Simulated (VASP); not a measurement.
# GaSb in VASP: a series of runs

Aim: see how the results for GaSb move with the level of theory and the settings. Levels: PBE exchange alone, r2SCAN0. Tasks: relaxation of the atoms, single point.

Program: VASP 6.6.1. These are calculated values, not measurements. Logs are shortened: lines on timing, memory, paths and dates and some standing lists are left out, and cuts for length are marked.

## 1. The cell of the first run

The typed cell holds 2 atoms: a = 4.326 Å, b = 4.326 Å, c = 4.326 Å, α = 60.00°, β = 60.00°, γ = 60.00°.

## 2. Relaxation of the atoms, PBE exchange alone, collinear spin (atoms moved at random)

Input file INCAR:

```
SYSTEM = GaSb
  AGGAC = 0.0
  ALDAC = 0.0
  ALGO = Normal
  EDIFF = 1E-6
  EDIFFG = -0.01
  ENCUT = 520
  GGA = PE
  IBRION = 2
  ISIF = 2
  ISMEAR = 1
  ISPIN = 2
  KPAR = 4
  LASPH = .TRUE.
  LCHARG = .FALSE.
  LORBIT = 11
  LREAL = .FALSE.
  LWAVE = .FALSE.
  MAGMOM = 0.5 0
  NELM = 150
  NSW = 60
  PREC = Accurate
  SIGMA = 0.1
```

Input file KPOINTS:

```
k-points
0
G
  6 6 6
  0 0 0
```

Input file POSCAR:

```
GaSb
1.0
    0.0000000000      3.0590000000      3.0590000000
    3.0590000000      0.0000000000      3.0590000000
    3.0590000000      3.0590000000      0.0000000000
Sb Ga
1 1
Direct
    0.7486190000      0.7531470000      0.7465980000
   -0.0005800000     -0.0022300000      0.0027840000
```

Potentials or basis: VASP PAW PBE potentials, release 64 (Sb, Ga_d).

Command:

```
cat potpaw_PBE.64/Sb/POTCAR potpaw_PBE.64/Ga_d/POTCAR > POTCAR
mpirun -np 4 vasp_std > vasp.out
```

OUTCAR:

```text
SYSTEM = GaSb
   EDIFF = 1E-6
   EDIFFG = -0.01
   ENCUT = 520
   GGA = PE
   IBRION = 2
   ISIF = 2
   ISMEAR = 1
   ISPIN = 2
   LASPH = .TRUE.
   LORBIT = 11
   LREAL = .FALSE.
   NELM = 150
   NSW = 60
   PREC = Accurate

 ion  position               nearest neighbor table
   1  0.749  0.753  0.747-   2 2.63   2 2.65   2 2.65   2 2.67
   2  0.999  0.998  0.003-   1 2.63   1 2.65   1 2.65   1 2.67

  LATTYP: Found a face centered cubic cell.
 ALAT       =     6.1180000000

  Lattice vectors:

 A1 = (   0.0000000000,   3.0590000000,   3.0590000000)
 A2 = (   3.0590000000,   0.0000000000,   3.0590000000)
 A3 = (   3.0590000000,   3.0590000000,   0.0000000000)

Analysis of symmetry for initial positions (statically):
=====================================================================
 Subroutine PRICEL returns:
 Original cell was already a primitive cell.

 Routine SETGRP: Setting up the symmetry group for a
 face centered cubic supercell.

 Subroutine GETGRP returns: Found  1 space group operations
 (whereof  1 operations were pure point group operations)
 out of a pool of 48 trial point group operations.

The static configuration has the point symmetry C_1 .

Analysis of symmetry for dynamics (positions and initial velocities):
=====================================================================
 Subroutine PRICEL returns:
 Original cell was already a primitive cell.

 Routine SETGRP: Setting up the symmetry group for a
 face centered cubic supercell.

 Subroutine GETGRP returns: Found  1 space group operations
 (whereof  1 operations were pure point group operations)
 out of a pool of 48 trial point group operations.

The dynamic configuration has the point symmetry C_1 .

Analysis of structural, dynamic, and magnetic symmetry:
=====================================================================
 Subroutine PRICEL returns:
 Original cell was already a primitive cell.

 Routine SETGRP: Setting up the symmetry group for a
 face centered cubic supercell.

 Subroutine GETGRP returns: Found  1 space group operations
 (whereof  1 operations were pure point group operations)
 out of a pool of 48 trial point group operations.

The overall configuration has the point symmetry C_1 .

 Subroutine INISYM returns: Found  1 space group operations
 (whereof  1 operations are pure point group operations),
 and found     1 'primitive' translations

----------------------------------------------------------------------------------------

                                     Primitive cell

  volume of cell :      57.2491

[... 118 lines left out ...]
   LRPA    =     F    only Hartree local field effects (RPA)
 conjugate gradient relaxation of ions
 spin polarized calculation
 Methfessel and Paxton  Order N= 1 SIGMA  =   0.10
  energy-cutoff  :      520.00
  volume of cell :       57.25
 maximum number of plane-waves:      1572
   NGX = 17   NGY = 17   NGZ = 17

--------------------------------------- Ionic step        1  -------------------------------------------

 number of electron      17.9999990 magnetization       0.0007979

 number of electron      17.9999990 magnetization      -0.0000121

 Free energy of the ion-electron system (eV)
  ---------------------------------------------------
  ext. energy  EPLUGINS =         0.00000000
  ---------------------------------------------------
  free energy    TOTEN  =        -4.54565208 eV

  energy without entropy =       -4.54556024  energy(sigma->0) =       -4.54562147

------------------------ aborting loop because EDIFF is reached ----------------------------------------

  FORCE on cell =-STRESS in cart. coord.  units (eV):
  Direction    XX          YY          ZZ          XY          YZ          ZX
  --------------------------------------------------------------------------------------
  -------------------------------------------------------------------------------------
  Total        3.7703314      3.7707281      3.7704446      0.1297737     -0.0283367     -0.1969937
  in kB      105.5168160    105.5279175    105.5199849      3.6318578     -0.7930323     -5.5130818
  external PRESSURE =     105.5215728 kB  Pullay stress =       0.0000000 kB
[... 63 lines left out ...]
 number of electron      17.9999987 magnetization      -0.0000046

 number of electron      17.9999987 magnetization       0.0000033

 Free energy of the ion-electron system (eV)
  ---------------------------------------------------
  ext. energy  EPLUGINS =         0.00000000
  ---------------------------------------------------
  free energy    TOTEN  =        -4.54820824 eV

  energy without entropy =       -4.54788976  energy(sigma->0) =       -4.54810208

 E-fermi :   6.3723     XC(G=0):  -7.5172

 val. band max:        6.3556943213   @ k =   0.0000   0.0000   0.0000
 cond. band min:       6.7469709406   @ k =   0.0000   0.5000   0.0000
 fundamental gap:      0.3912766193
 Fermi energy:         6.3723067679

 spin component 1

 k-point     1 :       0.0000    0.0000    0.0000
  band No.  band energies     occupation
      1      -8.5372      1.00000
      2      -8.5370      1.00000
      3      -8.5366      1.00000
      4      -8.4864      1.00000
      5      -8.4864      1.00000
      6      -5.1364      1.00000
      7       6.2886      0.99901
      8       6.3485      0.69550
      9       6.3521      0.66692
     10       6.3557      0.63846
     11       9.1213      0.00000
     12       9.1243      0.00000
     13       9.1274      0.00000
[... 356 lines left out ...]
      2      -8.5256      1.00000
      3      -8.5249      1.00000
      4      -8.4905      1.00000
      5      -8.4848      1.00000
      6      -4.1482      1.00000
      7       1.6864      1.00000
      8       4.5045      1.00000
      9       4.8009      1.00000
     10       8.1724     -0.00000
     11       9.4070      0.00000
     12      11.1857      0.00000
     13      11.3856      0.00000

 [... further k-points ...]

 spin component 2

 k-point     1 :       0.0000    0.0000    0.0000
  band No.  band energies     occupation
      1      -8.5372      1.00000
      2      -8.5371      1.00000
      3      -8.5366      1.00000
      4      -8.4864      1.00000
      5      -8.4864      1.00000
      6      -5.1364      1.00000
      7       6.2886      0.99903
      8       6.3485      0.69557
      9       6.3521      0.66699
     10       6.3557      0.63853
     11       9.1213      0.00000
     12       9.1243      0.00000
     13       9.1274      0.00000
[... 397 lines left out ...]
  FREE ENERGIE OF THE ION-ELECTRON SYSTEM (eV)
  ---------------------------------------------------
  free  energy   TOTEN  =        -4.5482082384 eV

  energy  without entropy=       -4.5478897644  energy(sigma->0) =       -4.54810208

 reached required accuracy - stopping structural energy minimisation

 total charge

# of ion       s       p       d       tot
------------------------------------------
    1        1.136   1.354   0.026   2.516
    2        0.916   0.766   9.962  11.645
--------------------------------------------------
tot          2.052   2.120   9.988  14.160

 magnetization (x)

# of ion       s       p       d       tot
------------------------------------------
    1       -0.000  -0.000  -0.000  -0.000
    2       -0.000   0.000  -0.000   0.000
--------------------------------------------------
tot         -0.000  -0.000  -0.000  -0.000
```

CONTCAR:

```text
GaSb
   1.00000000000000
     0.0000000000000000    3.0590000000000002    3.0590000000000002
     3.0590000000000002    0.0000000000000000    3.0590000000000002
     3.0590000000000002    3.0590000000000002    0.0000000000000000
  Sb              Ga
     1     1
Direct
     0.7489011319870947    0.7505681329906470    0.7497899587184366
     0.9991378680129038    0.0003488670093543    0.9995920412815605

  0.00000000E+00  0.00000000E+00  0.00000000E+00
  0.00000000E+00  0.00000000E+00  0.00000000E+00
```

Wall time 55 s (4 MPI ranks of Intel Xeon Platinum 8488C (Sapphire Rapids), shared host); peak memory 0.3 GiB.

What came out:

* Free energy: -4.5482 eV
* Energy gained by relaxing: 1.3 meV/atom
* Ionic steps: 3
* Pressure after relaxing: 10.5 GPa
* Largest force after relaxing: 0.010 eV/Å
* Band gap on the k mesh: zero (filled and empty bands touch)
* Net moment: 0.00 μB per cell
* Valence electrons inside the program's atomic spheres: Sb 2.52; Ga 11.64

Forces on the atoms (eV/Å):
```
Sb  -0.010  0.001  0.001
Ga   0.010 -0.001 -0.001
```

Step by step:
| step | energy change (eV) | largest force (eV/Å) | pressure (GPa) |
| --- | --- | --- | --- |
| 1 | 0.0000 | 0.2050 | 10.55 |
| 2 | -0.0024 | 0.0451 | 10.54 |
| 3 | -0.0026 | 0.0097 | 10.55 |

Final structure:
```xyz
2
Lattice="0.0000 3.0590 3.0590 3.0590 0.0000 3.0590 3.0590 3.0590 0.0000" Properties=species:S:1:pos:R:3 pbc="T T T"
Sb    4.5896    4.5845    4.5869
Ga    3.0588    6.1141    3.0574
```

Caveat: the cell differs from its parent crystal (atoms moved at random); semilocal functionals underestimate gaps, and a narrow one can read as zero; spin-orbit coupling is left out, which moves the levels of the heavy elements.

## 3. Single point, r2SCAN0

This run uses another cell than the first one, of 26.91 Å³/atom.

Input file POSCAR:

```
GaSb
1.0
    0.0000000000      2.9965539066      2.9965539066
    2.9965539066      0.0000000000      2.9965539066
    2.9965539066      2.9965539066      0.0000000000
Sb Ga
1 1
Direct
    0.7500000000      0.7500000000      0.7500000000
    0.0000000000      0.0000000000      0.0000000000
```

Input file INCAR.step1:

```
  PREC = Accurate
  ENCUT = 520
  EDIFF = 1E-5
  ISMEAR = -1
  SIGMA = 0.05
  LREAL = F
  LASPH = T
  NELM = 80
  ALGO = Normal
  ISIF = 2
  LWAVE = T
  LCHARG = F
  NBANDS = 16
  GGA = PE
```

Input file INCAR.step2:

```
  PREC = Accurate
  ENCUT = 520
  EDIFF = 1E-6
  ISMEAR = -1
  SIGMA = 0.05
  LREAL = F
  LASPH = T
  NELM = 80
  ALGO = Normal
  ISIF = 2
  LWAVE = F
  LCHARG = F
  METAGGA = R2SCAN
  LHFCALC = T
  AEXX = 0.25
  LMIXTAU = T
  PRECFOCK = Normal
  NBANDS = 16
  ISTART = 1
```

Input file KPOINTS:

```
regular mesh
0
Gamma
  4 4 4
```

Potentials or basis: VASP PAW PBE potentials, release 64 (Sb, Ga_d).

Command:

```
cat potpaw_PBE.64/Sb/POTCAR potpaw_PBE.64/Ga_d/POTCAR > POTCAR
cp INCAR.step1 INCAR
mpirun -np 1 vasp_std > vasp.out
cp INCAR.step2 INCAR
mpirun -np 1 vasp_std > vasp.out
```

OUTCAR:

```text
PREC = Accurate
   ENCUT = 520
   EDIFF = 1E-6
   ISMEAR = -1
   LREAL = F
   LASPH = T
   NELM = 80
   ISIF = 2
   METAGGA = R2SCAN
   LHFCALC = T
   AEXX = 0.25
   PRECFOCK = Normal
   ISTART = 1

 ion  position               nearest neighbor table
   1  0.750  0.750  0.750-   2 2.60   2 2.60   2 2.60   2 2.60
   2  0.000  0.000  0.000-   1 2.60   1 2.60   1 2.60   1 2.60

  LATTYP: Found a face centered cubic cell.
 ALAT       =     5.9931078132

  Lattice vectors:

 A1 = (   0.0000000000,   2.9965539066,   2.9965539066)
 A2 = (   2.9965539066,   0.0000000000,   2.9965539066)
 A3 = (   2.9965539066,   2.9965539066,   0.0000000000)

Analysis of symmetry for initial positions (statically):
=====================================================================
 Subroutine PRICEL returns:
 Original cell was already a primitive cell.

 Routine SETGRP: Setting up the symmetry group for a
 face centered cubic supercell.

 Subroutine GETGRP returns: Found 24 space group operations
[... 151 lines left out ...]
  free energy    TOTEN  =       -32.62953862 eV

  energy without entropy =      -32.62953862  energy(sigma->0) =      -32.62953862

 E-fermi :   5.7002     XC(G=0):  -7.8104

 val. band max:        4.6553722929   @ k =   0.0000   0.0000   0.0000
 cond. band min:       6.7857530396   @ k =   0.5000   0.0000   0.0000
 fundamental gap:      2.1303807467
 Fermi energy:         5.7002437375

 k-point     1 :       0.0000    0.0000    0.0000
  band No.  band energies     occupation
      1     -13.5365      2.00000
      2     -13.5365      2.00000
      3     -13.5364      2.00000
      4     -13.4702      2.00000
      5     -13.4702      2.00000
      6      -8.7440      2.00000
[... 129 lines left out ...]
      3     -13.5089      2.00000
      4     -13.4777      2.00000
      5     -13.4702      2.00000
      6      -5.5724      2.00000
[... 8 lines left out ...]
     15      17.3878      0.00000
     16      18.7056      0.00000

------------------------ aborting loop because EDIFF is reached ----------------------------------------

  FORCE on cell =-STRESS in cart. coord.  units (eV):
  Direction    XX          YY          ZZ          XY          YZ          ZX
  --------------------------------------------------------------------------------------
  -------------------------------------------------------------------------------------
  Total        0.9827249      0.9827249      0.9827249      0.0000000     -0.0000000      0.0000000
  in kB       29.2581094     29.2581094     29.2581094      0.0000000     -0.0000000      0.0000000
  external PRESSURE =      29.2581094 kB  Pullay stress =       0.0000000 kB

 VOLUME and BASIS-vectors are now :
 -----------------------------------------------------------------------------
  energy-cutoff  :      520.00
  volume of cell :       53.81
      direct lattice vectors                 reciprocal lattice vectors
     0.000000000  2.996553907  2.996553907    -0.166858336  0.166858336  0.166858336
     2.996553907  0.000000000  2.996553907     0.166858336 -0.166858336  0.166858336
     2.996553907  2.996553907  0.000000000     0.166858336  0.166858336 -0.166858336

 POSITION                                       TOTAL-FORCE (eV/Angst)
 -----------------------------------------------------------------------------------
      4.49483      4.49483      4.49483        -0.000000     -0.000000     -0.000000
      0.00000      0.00000      0.00000         0.000000      0.000000      0.000000
 -----------------------------------------------------------------------------------
    total drift:                               -0.000111     -0.000024     -0.000057

  FREE ENERGIE OF THE ION-ELECTRON SYSTEM (eV)
  ---------------------------------------------------
  free  energy   TOTEN  =       -32.6295386167 eV

  energy  without entropy=      -32.6295386166  energy(sigma->0) =      -32.62953862
```

OUTCAR.step1:

```text
PREC = Accurate
   ENCUT = 520
   EDIFF = 1E-5
   ISMEAR = -1
   LREAL = F
[... 354 lines left out ...]
      4.49483      4.49483      4.49483         0.000000      0.000000      0.000000
      0.00000      0.00000      0.00000        -0.000000     -0.000000     -0.000000
 -----------------------------------------------------------------------------------
    total drift:                               -0.000002     -0.000002     -0.000002

  FREE ENERGIE OF THE ION-ELECTRON SYSTEM (eV)
  ---------------------------------------------------
  free  energy   TOTEN  =        -7.0586061025 eV

  energy  without entropy=       -7.0581712927  energy(sigma->0) =       -7.05838870
```

Run time: 5.2 min. Hardware: 1 thread of AMD EPYC 9R45 (Zen 5), shared host; peak memory 0.17 GiB.

Results:

| Quantity | Value |
| --- | --- |
| Free energy | -32.6295 eV |
| Pressure | 2.9 GPa |
| Band gap on the k mesh | 2.13 eV (least direct gap 2.36 eV) |

Caveat: the k points lie up to 0.45 Å⁻¹ apart; the PAW data sets were made with another functional, which shifts forces and pressure a little; spin-orbit coupling is left out, which moves the levels of the heavy elements.

## 4. Single point, r2SCAN0

This run uses another cell than the first one, of 27.48 Å³/atom.

Input file POSCAR:

```
GaSb
1.0
    0.0000000000      3.0176570942      3.0176570942
    3.0176570942      0.0000000000      3.0176570942
    3.0176570942      3.0176570942      0.0000000000
Sb Ga
1 1
Direct
    0.7500000000      0.7500000000      0.7500000000
    0.0000000000      0.0000000000      0.0000000000
```

Input file INCAR.step1:

```
PREC = Accurate ; ENCUT = 520
EDIFF = 1E-5 ; ISMEAR = -1
SIGMA = 0.05 ; LREAL = F
LASPH = T ; NELM = 100
ALGO = Normal ; ISIF = 2
LWAVE = T ; GGA = PE
NBANDS = 16
```

Input file INCAR.step2:

```
PREC = Accurate ; ENCUT = 520
EDIFF = 1E-7 ; ISMEAR = -1
SIGMA = 0.05 ; LREAL = F
LASPH = T ; NELM = 100
ALGO = Normal ; ISIF = 2
LWAVE = F ; LCHARG = T
METAGGA = R2SCAN ; LHFCALC = T
AEXX = 0.25 ; LMIXTAU = T
PRECFOCK = Normal ; LELF = T
LVHAR = T ; ISTART = 1
NBANDS = 16
```

KPOINTS is that of step 3.

Command:

```
cat potpaw_PBE.64/Sb/POTCAR potpaw_PBE.64/Ga_d/POTCAR > POTCAR
cp INCAR.step1 INCAR
mpirun -np 1 vasp_std > vasp.out
cp INCAR.step2 INCAR
mpirun -np 1 vasp_std > vasp.out
```

Run time: 7.2 min. Hardware: 1 thread of AMD EPYC 9R45 (Zen 5), shared host; peak memory 0.17 GiB.

The run converged. Its results:

* Free energy: -32.6448 eV
* Pressure: 1.4 GPa
* Band gap on the k mesh: 2.07 eV (least direct gap 2.17 eV)

Levels at points of the mesh, in eV from the valence-band top:
```
           k point  band 7  band 8  band 9  band 10  band 11  band 12
(0.00, 0.00, 0.00)    0.00    0.00    0.00     2.17     4.32     4.32
(0.50, 0.00, 0.00)   -7.34   -1.37   -1.37     2.07     5.38     5.38
(0.50, 0.50, 0.00)   -7.81   -3.06   -3.06     2.29     2.59    11.32
```

Caveat: the k points lie up to 0.45 Å⁻¹ apart; the PAW data sets were made with another functional, which shifts forces and pressure a little; spin-orbit coupling is left out, which moves the levels of the heavy elements. A k mesh can miss the band edges.

## 5. The runs side by side

| task | level | spin | cell | k mesh | smearing | grid for exact exchange (PRECFOCK) | share of exact exchange | gap on the mesh (eV) | pressure (GPa) |
| --- | --- | --- | --- | --- | --- | --- | --- | --- | --- |
| relaxation of the atoms | PBE exchange alone | collinear | atoms relaxed from a = 4.326 Å, angles 60.0°, 2 atoms, atomic positions A | 6 × 6 × 6 | methfessel-paxton 0.1 eV | - | - | none | 10.5 |
| single point | r2SCAN0 | off | a = 4.238 Å, angles 60.0°, 2 atoms, atomic positions B | 4 × 4 × 4 | fermi-dirac 0.05 eV | Normal | 0.25 | 2.13 | 2.9 |
| single point | r2SCAN0 | off | a = 4.268 Å, angles 60.0°, 2 atoms, atomic positions B | 4 × 4 × 4 | fermi-dirac 0.05 eV | Normal | 0.25 | 2.07 | 1.4 |

Alike in all rows: potentials or basis VASP PAW PBE potentials, release 64 (Sb, Ga_d); cutoff (eV) 520.

Caveats: some runs use coarse meshes; spin-orbit coupling is left out, which moves the levels of the heavy elements; the PAW data sets were made with another functional, which shifts forces and pressure a little (at least some runs); semilocal functionals underestimate gaps, and a narrow one can read as zero (at least some runs).

Absolute energies hang on the potentials; compare differences alone.

The gap in the log of VASP goes by the Fermi energy; the results here count the filled bands.